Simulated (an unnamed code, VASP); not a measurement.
## Two plane-wave programs on Co

The input INCAR:

```
SYSTEM = Co
PREC = Accurate
ENCUT = 600
EDIFF = 1E-6
ISMEAR = -1
SIGMA = 0.08
LREAL = .False.
LASPH = .True.
NELM = 150
ALGO = Normal
ISIF = 3
LWAVE = .False.
LCHARG = .False.
ISPIN = 2
MAGMOM = 1.7 1.7
LORBIT = 11
LMAXMIX = 4
IBRION = 2
NSW = 60
EDIFFG = -0.005
```

File KPOINTS:

```
regular mesh
0
Gamma
  19 19 11
  0 0 0
```

File POSCAR:

```
Co
1.0
    2.5090426088      0.0000000000      0.0000000000
   -1.2545213044      2.1728946384      0.0000000000
    0.0000000000      0.0000000000      4.0646490262
Co
2
Direct
    0.3333333333      0.6666666667      0.2500000000
    0.6666666667      0.3333333333      0.7500000000
```

Input for the unnamed code:

```yaml
crystal:
  lattice:
    - [2.5090426088, 0.0, 0.0]
    - [-1.2545213044, 2.1728946384, 0.0]
    - [0.0, 0.0, 4.0646490262]
  atoms:
    - { symbol: Co, position: [0.3333333333, 0.6666666667, 0.25], spin: 1.7 }
    - { symbol: Co, position: [0.6666666667, 0.3333333333, 0.75], spin: 1.7 }
magnetization:
  spin_polarized: true
kpoints:
  mp_grid: { grid: [19, 19, 11] }
scf:
  occupations: { method: fermi_dirac, width: 0.08 }
hamiltonian:
  xc: lda
  pseudopotentials: { kind: paw }
output:
  forces: true
  stress: true
  write_density: true
  write_potential: true
  elf: true
  volumetric_format: npy
relax:
  f_tol: 0.005
  max_steps: 40
  cell: {}
```

Alike in both runs: task relaxation of cell and atoms; functional LDA; k mesh 19 × 19 × 11; occupations fermi-dirac, width 0.08 eV; collinear spin.

|  | VASP | unnamed code |
| --- | --- | --- |
| version | VASP 6.6.1 | unnamed code |
| potentials or method | VASP PAW LDA potentials, release 64 (Co) | PAW with the unnamed code's default frozen-core files, scalar-relativistic |
| plane-wave cutoff (eV) | 600 | 420 |
| valence electrons in the cell | 18 | 34 |

The unnamed code gave:

```
net moment per atom (μB)                                                      : 1.50
size of the moment on the site where the two differ most (μB)                 : 1.54
relaxed volume (Å³/atom)                                                      : 10.00
relaxed length of the cell vector where the two differ most in proportion (Å) : 3.919
```

Question: Which values does VASP return?

Answer: net moment per atom (μB): 1.45; size of the moment on the site where the two differ most (μB): 1.45; relaxed volume (Å³/atom): 9.95; relaxed length of the cell vector where the two differ most in proportion (Å): 3.909.

LDA's correlation is that of Perdew and Zunger in VASP and of Perdew and Wang (1992) in the unnamed code. Site moments also hang on the region over which each program counts them. VASP's potentials hold 18 valence electrons a cell and the unnamed code's 34, so a difference there can come from the potentials and not from the codes.

Cost of the runs:

|  | unnamed code | VASP |
| --- | --- | --- |
| wall time | 131 s | not given |
| run on | 1 thread | 1 core |
| processor | Arm Neoverse V1 | Intel Xeon Platinum 8259CL (Skylake/Cascade Lake) |
| launch command | `dft run input.yaml --threads 1 --pin off --max-ram 3072MiB --backend cpu --events-out ev --progress --plain --runs-dir out` | `mpirun -np 1 vasp_std > vasp.out` |

Each time is that of a single run on a shared host, so it is rough. The unnamed code's time covers its whole relaxation, of 8 steps. The unnamed code was a development build.
